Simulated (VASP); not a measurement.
# ZrInS3 (Pm-3m) in VASP: notebook

The runs below take ZrInS3 through single point, relaxation of cell and atoms, with PBE.

All numbers are computed with VASP 6.6.1; they aren't measurements. Logs are shortened: lines on timing, memory, paths and dates and some standing lists are left out, and cuts for length are marked.

## (1) The cell of the first run

It takes space group Pm-3m (No. 221, cubic). The conventional cell has a = 4.889 Å, b = 4.889 Å, c = 4.889 Å, α = 90.00°, β = 90.00°, γ = 90.00°. Within 4.5 Å of Zr (site symmetry m-3m) lie 12 S at 3.46 Å and 8 In at 4.23 Å. In (site symmetry m-3m) has 6 S at 2.44 Å within 3.2 Å. Within 3.2 Å of S (site symmetry 4/mmm) lie 2 In at 2.44 Å.

The cell was generated, and may not be a known phase.

## (2) Single point, PBE

Input file INCAR:

```
SYSTEM = ZrInS3
PREC = Accurate ; ENCUT = 520
EDIFF = 1E-6 ; ISMEAR = 0
SIGMA = 0.1 ; LREAL = .False.
LASPH = .True. ; NELM = 100
ALGO = Normal ; ISIF = 2
LWAVE = .False. ; LCHARG = .False.
GGA = PE ; NBANDS = 30
```

Input file KPOINTS:

```
regular mesh
0
Gamma
  4 4 4
  0 0 0
```

Input file POSCAR:

```
ZrInS3
1.0
    4.8886050773      0.0000000000      0.0000000000
    0.0000000000      4.8886050773      0.0000000000
    0.0000000000      0.0000000000      4.8886050773
Zr In S
1 1 3
Direct
    0.0000000000      0.0000000000      0.0000000000
    0.5000000000      0.5000000000      0.5000000000
    0.5000000000      0.5000000000      0.0000000000
    0.5000000000      0.0000000000      0.5000000000
    0.0000000000      0.5000000000      0.5000000000
```

Potentials or basis: VASP PAW PBE potentials, release 64 (Zr_sv, In_d, S).

The run is started by

```bash
$ cat potpaw_PBE.64/Zr_sv/POTCAR potpaw_PBE.64/In_d/POTCAR potpaw_PBE.64/S/POTCAR > POTCAR
$ mpirun -np 1 vasp_std > vasp.out
```

OUTCAR:

```text
SYSTEM = ZrInS3
   PREC = Accurate
   ENCUT = 520
   EDIFF = 1E-6
   ISMEAR = 0
   LREAL = .False.
   LASPH = .True.
   NELM = 100
   ISIF = 2
   GGA = PE

 ion  position               nearest neighbor table
   1  0.000  0.000  0.000-
   2  0.500  0.500  0.500-   3 2.44   4 2.44   5 2.44   3 2.44   4 2.44   5 2.44
   3  0.500  0.500  0.000-   2 2.44   2 2.44
   4  0.500  0.000  0.500-   2 2.44   2 2.44
   5  0.000  0.500  0.500-   2 2.44   2 2.44

  LATTYP: Found a simple cubic cell.
 ALAT       =     4.8886050773

  Lattice vectors:

 A1 = (   4.8886050773,   0.0000000000,   0.0000000000)
 A2 = (   0.0000000000,   4.8886050773,   0.0000000000)
 A3 = (   0.0000000000,   0.0000000000,   4.8886050773)

Analysis of symmetry for initial positions (statically):
=====================================================================
 Subroutine PRICEL returns:
 Original cell was already a primitive cell.

 Routine SETGRP: Setting up the symmetry group for a
 simple cubic supercell.

 Subroutine GETGRP returns: Found 48 space group operations
 (whereof 48 operations were pure point group operations)
 out of a pool of 48 trial point group operations.

The static configuration has the point symmetry O_h .

Analysis of symmetry for dynamics (positions and initial velocities):
=====================================================================
 Subroutine PRICEL returns:
 Original cell was already a primitive cell.

 Routine SETGRP: Setting up the symmetry group for a
 simple cubic supercell.

 Subroutine GETGRP returns: Found 48 space group operations
 (whereof 48 operations were pure point group operations)
 out of a pool of 48 trial point group operations.

The dynamic configuration has the point symmetry O_h .

 Subroutine INISYM returns: Found 48 space group operations
 (whereof 48 operations are pure point group operations),
 and found     1 'primitive' translations

----------------------------------------------------------------------------------------

                                     Primitive cell

  volume of cell :     116.8301

  direct lattice vectors                    reciprocal lattice vectors
     4.888605077  0.000000000  0.000000000     0.204557330  0.000000000  0.000000000
     0.000000000  4.888605077  0.000000000     0.000000000  0.204557330  0.000000000
     0.000000000  0.000000000  4.888605077     0.000000000  0.000000000  0.204557330

  length of vectors
     4.888605077  4.888605077  4.888605077     0.204557330  0.204557330  0.204557330

  position of ions in fractional coordinates (direct lattice)
     0.000000000  0.000000000  0.000000000
     0.500000000  0.500000000  0.500000000
     0.500000000  0.500000000  0.000000000
     0.500000000  0.000000000  0.500000000
     0.000000000  0.500000000  0.500000000

  ion indices of the primitive-cell ions
   primitive index   ion index
                 1           1
                 2           2
                 3           3
                 4           4
                 5           5

----------------------------------------------------------------------------------------

 KPOINTS: regular mesh

Automatic generation of k-mesh.
 Grid dimensions read from file:
 generate k-points for:    4    4    4

 Generating k-lattice:

  Cartesian coordinates                     Fractional coordinates (reciprocal lattice)
     0.051139332  0.000000000  0.000000000     0.250000000  0.000000000  0.000000000
     0.000000000  0.051139332  0.000000000     0.000000000  0.250000000  0.000000000
     0.000000000  0.000000000  0.051139332     0.000000000  0.000000000  0.250000000

  Length of vectors
     0.051139332  0.051139332  0.051139332

  Shift w.r.t. Gamma in fractional coordinates (k-lattice)
     0.000000000  0.000000000  0.000000000

 Subroutine IBZKPT returns following result:
 ===========================================

 Found     10 irreducible k-points:

 Following reciprocal coordinates:
            Coordinates               Weight
  0.000000  0.000000  0.000000      1.000000
  0.250000  0.000000  0.000000      6.000000
  0.500000  0.000000  0.000000      3.000000
  0.250000  0.250000  0.000000     12.000000
  0.500000  0.250000  0.000000     12.000000
  0.500000  0.500000  0.000000      3.000000
  0.250000  0.250000  0.250000      8.000000
  0.500000  0.250000  0.250000     12.000000
  0.500000  0.500000  0.250000      6.000000
  0.500000  0.500000  0.500000      1.000000
   k-points           NKPTS =     10   k-points in BZ     NKDIM =     10   number of bands    NBANDS=     30
   number of dos      NEDOS =    301   number of ions     NIONS =      5
   total plane-waves  NPLWV =  46656
   dimension x,y,z NGX =    36 NGY =   36 NGZ =   36
   dimension x,y,z NGXF=    72 NGYF=   72 NGZF=   72
   ions per type =               1   1   3
   NGX,Y,Z   is equivalent  to a cutoff of  12.24, 12.24, 12.24 a.u.
   NGXF,Y,Z  is equivalent  to a cutoff of  24.48, 24.48, 24.48 a.u.
 SYSTEM =  ZrInS3
   PREC   = accura    normal or accurate (medium, high low for compatibility)
   ISTART =      0    job   : 0-new  1-cont  2-samecut
   ICHARG =      2    charge: 1-file 2-atom 10-const
   ISPIN  =      1    spin polarized calculation?
   LNONCOLLINEAR =      F non collinear calculations
   LSORBIT =      F    spin-orbit coupling
   LASPH  =      T    aspherical Exc in radial PAW
   ENCUT  =  520.0 eV  38.22 Ry    6.18 a.u.   9.09  9.09  9.09*2*pi/ulx,y,z
   NELM   =    100;   NELMIN=  2; NELMDL= -5     # of ELM steps
   EDIFF  = 0.1E-05   stopping-criterion for ELM
   LREAL  =      F    real-space projection
   EDIFFG = 0.1E-04   stopping-criterion for IOM
   NSW    =      0    number of steps for IOM
   IBRION =     -1    ionic relax: 0-MD 1-quasi-New 2-CG
   NFREE  =      0    steps in history (QN), initial steepest desc. (CG)
   ISIF   =      2    stress and relaxation
   ISYM   =      2    0-nonsym 1-usesym 2-fastsym
   POTIM  = 0.5000    time-step for ionic-motion
   TEBEG  =    0.0;   TEEND  =   0.0 temperature during run
   PSTRESS=    0.0 pullay stress
   NELECT =      43.0000    total number of electrons
   NUPDOWN=      -1.0000    fix difference up-down
   EMIN   =  10.00;   EMAX   =-10.00  energy-range for DOS
   EFERMI =   0.00;   METHOD = LEGACY
   ISMEAR =     0;   SIGMA  =   0.10  broadening in eV -4-tet -1-fermi 0-gaus
   EFERMI_NEDOS =   21; number of points for ismear=-14 and -15
   IALGO  =     38    algorithm
   IMIX   =      4    mixing-type and parameters
     AMIX     =   0.40;   BMIX     =  1.00
     AMIX_MAG =   1.60;   BMIX_MAG =  1.00
  volume/ion in A,a.u.               =      23.37       157.68
  Fermi-wavevector in a.u.,A,eV,Ry     =   1.173220  2.217064 18.727665  1.376445
  Thomas-Fermi vector in A             =   2.309636
   LORBIT       =      0    0 simple, 1 ext, 2 COOP (PROOUT), +10 PAW based schemes
   GGA     = PE    functional components
   LHFCALC =     F    Hartree Fock is set to
   AEXX    =    0.0000 exact exchange contribution
   IVDW    =     0    specifies the selected vdW correction
   LEPSILON=     F    determine dielectric tensor
   LRPA    =     F    only Hartree local field effects (RPA)
 non-spin polarized calculation
 Gauss-broadening in eV      SIGMA  =   0.10
  energy-cutoff  :      520.00
  volume of cell :      116.83
 maximum number of plane-waves:      3178
   NGX = 19   NGY = 19   NGZ = 19

 number of electron      42.9999977 magnetization

 Free energy of the ion-electron system (eV)
  ---------------------------------------------------
  ext. energy  EPLUGINS =         0.00000000
  ---------------------------------------------------
  free energy    TOTEN  =       -22.54362180 eV

  energy without entropy =      -22.51398661  energy(sigma->0) =      -22.52880421

 E-fermi :   5.9976     XC(G=0):  -9.7734

 val. band max:        5.9757713185   @ k =   0.5000   0.0000   0.0000
 cond. band min:       6.0191887507   @ k =   0.2500   0.2500   0.2500
 fundamental gap:      0.0434174322
 Fermi energy:         5.9975956826

 k-point     1 :       0.0000    0.0000    0.0000
  band No.  band energies     occupation
      1     -45.3841      2.00000
      2     -23.2601      2.00000
      3     -23.2601      2.00000
      4     -23.2601      2.00000
      5      -9.2186      2.00000
      6      -9.2186      2.00000
[... 22 lines left out ...]
     29      12.6546      0.00000
     30      12.6546      0.00000

 k-point     2 :       0.2500    0.0000    0.0000
  band No.  band energies     occupation
      1     -45.3841      2.00000
      2     -23.2619      2.00000
      3     -23.2599      2.00000
      4     -23.2599      2.00000
      5      -9.2163      2.00000
      6      -9.1139      2.00000
[... 22 lines left out ...]
     29      11.5430      0.00000
     30      12.4616      0.00000

 k-point     3 :       0.5000    0.0000    0.0000
  band No.  band energies     occupation
      1     -45.3840      2.00000
      2     -23.2637      2.00000
      3     -23.2598      2.00000
      4     -23.2598      2.00000
      5      -9.2139      2.00000
      6      -9.0223      2.00000
[... 22 lines left out ...]
     29      10.1239      0.00000
     30      11.9751      0.00000

 k-point     4 :       0.2500    0.2500    0.0000
  band No.  band energies     occupation
      1     -45.3840      2.00000
      2     -23.2617      2.00000
      3     -23.2616      2.00000
      4     -23.2598      2.00000
      5      -9.1702      2.00000
      6      -9.0280      2.00000
[... 154 lines left out ...]
     29      10.9543      0.00000
     30      11.3652      0.00000

 k-point     9 :       0.5000    0.5000    0.2500
  band No.  band energies     occupation
      1     -45.3839      2.00000
      2     -23.2630      2.00000
      3     -23.2630      2.00000
      4     -23.2611      2.00000
      5      -8.9619      2.00000
      6      -8.7545      2.00000
[... 22 lines left out ...]
     29      10.6222      0.00000
     30      11.0754      0.00000

 k-point    10 :       0.5000    0.5000    0.5000
  band No.  band energies     occupation
      1     -45.3839      2.00000
      2     -23.2628      2.00000
      3     -23.2628      2.00000
      4     -23.2628      2.00000
      5      -8.7542      2.00000
      6      -8.7542      2.00000
[... 22 lines left out ...]
     29      10.2039      0.00000
     30      10.2039      0.00000

------------------------ aborting loop because EDIFF is reached ----------------------------------------

  FORCE on cell =-STRESS in cart. coord.  units (eV):
  Direction    XX          YY          ZZ          XY          YZ          ZX
  --------------------------------------------------------------------------------------
  -------------------------------------------------------------------------------------
  Total       -0.1014651     -0.1014651     -0.1014651      0.0000000      0.0000000     -0.0000000
  in kB       -1.3914656     -1.3914656     -1.3914656      0.0000000      0.0000000     -0.0000000
  external PRESSURE =      -1.3914656 kB  Pullay stress =       0.0000000 kB

 VOLUME and BASIS-vectors are now :
 -----------------------------------------------------------------------------
  energy-cutoff  :      520.00
  volume of cell :      116.83
      direct lattice vectors                 reciprocal lattice vectors
     4.888605077  0.000000000  0.000000000     0.204557330  0.000000000  0.000000000
     0.000000000  4.888605077  0.000000000     0.000000000  0.204557330  0.000000000
     0.000000000  0.000000000  4.888605077     0.000000000  0.000000000  0.204557330

 POSITION                                       TOTAL-FORCE (eV/Angst)
 -----------------------------------------------------------------------------------
      0.00000      0.00000      0.00000         0.000000      0.000000      0.000000
      2.44430      2.44430      2.44430         0.000000      0.000000      0.000000
      2.44430      2.44430      0.00000         0.000000      0.000000      0.000000
      2.44430      0.00000      2.44430         0.000000      0.000000      0.000000
      0.00000      2.44430      2.44430         0.000000      0.000000      0.000000
 -----------------------------------------------------------------------------------
    total drift:                                0.000000      0.000000      0.000000

  FREE ENERGIE OF THE ION-ELECTRON SYSTEM (eV)
  ---------------------------------------------------
  free  energy   TOTEN  =       -22.5436217986 eV

  energy  without entropy=      -22.5139866132  energy(sigma->0) =      -22.52880421
```

Wall time 18 s (1 thread of Intel Xeon 6975P-C (Granite Rapids), shared host); peak memory 0.21 GiB.

Results:

* Free energy: -22.5436 eV
* Pressure: -0.1 GPa
* Band gap on the k mesh: zero (an odd number of electrons rules out a gap without spin polarisation)

Levels at points of the mesh, in eV from the Fermi level:
| k point | band 17 | band 18 | band 19 | band 20 | band 21 | band 22 | band 23 | band 24 | band 25 | band 26 |
| --- | --- | --- | --- | --- | --- | --- | --- | --- | --- | --- |
| (0.00, 0.00, 0.00) | -1.73 | -1.73 | -1.41 | -1.41 | -1.41 | -1.37 | -0.34 | -0.34 | -0.09 | -0.09 |
| (0.50, 0.00, 0.00) | -2.85 | -2.39 | -2.39 | -1.90 | -1.90 | -0.02 | 0.19 | 1.08 | 1.24 | 1.24 |
| (0.50, 0.50, 0.00) | -2.82 | -2.75 | -2.75 | -0.87 | -0.62 | 0.17 | 0.26 | 1.03 | 1.27 | 1.27 |
| (0.50, 0.50, 0.50) | -0.58 | -0.58 | -0.43 | -0.43 | -0.43 | 0.12 | 0.12 | 0.12 | 0.35 | 0.38 |

Caveat: spin-orbit coupling is left out, which moves the levels of the heavy elements.

## (3) Single point, PBE

This run uses another cell than the first one, of 25.19 Å³/atom.

Input file INCAR:

```
SYSTEM = ZrInS3
PREC = Accurate
ENCUT = 520
EDIFF = 1E-6
ISMEAR = 0
SIGMA = 0.1
LREAL = .FALSE.
LASPH = .TRUE.
NELM = 100
ALGO = Normal
ISIF = 2
LWAVE = .FALSE.
LCHARG = .TRUE.
GGA = PE
LELF = .TRUE.
LVHAR = .TRUE.
NBANDS = 30
```

Input file KPOINTS:

```
Automatic mesh
0
G
  4 4 4
  0 0 0
```

POSCAR: that of step 2 with these lines changed.

```diff
@@ -2,5 +2,5 @@
 1.0
-    4.8886050773      0.0000000000      0.0000000000
-    0.0000000000      4.8886050773      0.0000000000
-    0.0000000000      0.0000000000      4.8886050773
+    5.0129639200      0.0000000000      0.0000000000
+    0.0000000000      5.0129639200      0.0000000000
+    0.0000000000      0.0000000000      5.0129639200
 Zr In S
```

Potentials or basis: VASP PAW PBE potentials, release 64 (Zr_sv, In_d, S).

The run is started by

```bash
$ cat potpaw_PBE.64/Zr_sv/POTCAR potpaw_PBE.64/In_d/POTCAR potpaw_PBE.64/S/POTCAR > POTCAR
$ mpirun -np 1 vasp_std > vasp.out
```

OUTCAR:

```text
SYSTEM = ZrInS3
   PREC = Accurate
   ENCUT = 520
   EDIFF = 1E-6
   ISMEAR = 0
   LREAL = .FALSE.
   LASPH = .TRUE.
   NELM = 100
   ISIF = 2
   GGA = PE

 ion  position               nearest neighbor table
   1  0.000  0.000  0.000-
   2  0.500  0.500  0.500-   3 2.51   4 2.51   5 2.51   3 2.51   4 2.51   5 2.51
   3  0.500  0.500  0.000-   2 2.51   2 2.51
   4  0.500  0.000  0.500-   2 2.51   2 2.51
   5  0.000  0.500  0.500-   2 2.51   2 2.51

  LATTYP: Found a simple cubic cell.
 ALAT       =     5.0129639200

  Lattice vectors:

 A1 = (   5.0129639200,   0.0000000000,   0.0000000000)
 A2 = (   0.0000000000,   5.0129639200,   0.0000000000)
 A3 = (   0.0000000000,   0.0000000000,   5.0129639200)

Analysis of symmetry for initial positions (statically):
=====================================================================
 Subroutine PRICEL returns:
 Original cell was already a primitive cell.

 Routine SETGRP: Setting up the symmetry group for a
 simple cubic supercell.

[... 156 lines left out ...]
  energy without entropy =      -22.36266720  energy(sigma->0) =      -22.38106448

 E-fermi :   5.1740     XC(G=0):  -9.4384

 val. band max:        5.1618430676   @ k =   0.5000   0.0000   0.0000
 cond. band min:       5.1997297605   @ k =   0.2500   0.2500   0.2500
 fundamental gap:      0.0378866929
 Fermi energy:         5.1739718362

 k-point     1 :       0.0000    0.0000    0.0000
  band No.  band energies     occupation
      1     -46.2717      2.00000
      2     -24.1465      2.00000
      3     -24.1465      2.00000
      4     -24.1465      2.00000
      5      -9.7833      2.00000
      6      -9.7833      2.00000
[... 319 lines left out ...]
     29       9.2580      0.00000
     30       9.2580      0.00000

------------------------ aborting loop because EDIFF is reached ----------------------------------------

  FORCE on cell =-STRESS in cart. coord.  units (eV):
  Direction    XX          YY          ZZ          XY          YZ          ZX
  --------------------------------------------------------------------------------------
  -------------------------------------------------------------------------------------
  Total       -3.6822195     -3.6822195     -3.6822195      0.0000000      0.0000000     -0.0000000
  in kB      -46.8313334    -46.8313334    -46.8313334      0.0000000      0.0000000     -0.0000000
  external PRESSURE =     -46.8313334 kB  Pullay stress =       0.0000000 kB

 VOLUME and BASIS-vectors are now :
 -----------------------------------------------------------------------------
  energy-cutoff  :      520.00
  volume of cell :      125.97
      direct lattice vectors                 reciprocal lattice vectors
     5.012963920  0.000000000  0.000000000     0.199482784  0.000000000  0.000000000
     0.000000000  5.012963920  0.000000000     0.000000000  0.199482784  0.000000000
     0.000000000  0.000000000  5.012963920     0.000000000  0.000000000  0.199482784

 POSITION                                       TOTAL-FORCE (eV/Angst)
 -----------------------------------------------------------------------------------
      0.00000      0.00000      0.00000         0.000000      0.000000      0.000000
      2.50648      2.50648      2.50648         0.000000      0.000000      0.000000
      2.50648      2.50648      0.00000         0.000000      0.000000      0.000000
      2.50648      0.00000      2.50648         0.000000      0.000000      0.000000
      0.00000      2.50648      2.50648         0.000000      0.000000      0.000000
 -----------------------------------------------------------------------------------
    total drift:                               -0.000000      0.000000     -0.000000

  FREE ENERGIE OF THE ION-ELECTRON SYSTEM (eV)
  ---------------------------------------------------
  free  energy   TOTEN  =       -22.3994617616 eV

  energy  without entropy=      -22.3626672024  energy(sigma->0) =      -22.38106448
```

stdout:

```text
POSCAR found type information on POSCAR ZrInS
 POSCAR found :  3 types and       5 ions
 scaLAPACK will be used
 LDA part: xc-table for (Slater+PW92), standard interpolation
 POSCAR, INCAR and KPOINTS ok, starting setup
 FFT: planning ... GRIDC
 FFT: planning ... GRID_SOFT
 FFT: planning ... GRID
 WAVECAR not read
 entering main loop
```

Wall time 27 s (1 thread of Intel Xeon 6975P-C (Granite Rapids), shared host); peak memory 0.26 GiB.

Results:

| Item | Value |
| --- | --- |
| Free energy | -22.3995 eV |
| Pressure | -4.7 GPa |
| Band gap on the k mesh | zero (an odd number of electrons rules out a gap without spin polarisation) |

Caveat: the cell stands under tension; spin-orbit coupling is left out, which moves the levels of the heavy elements.

(Part 1 of 2 ends here.)

The gap in the log of VASP goes by the Fermi energy; the results here count the filled bands.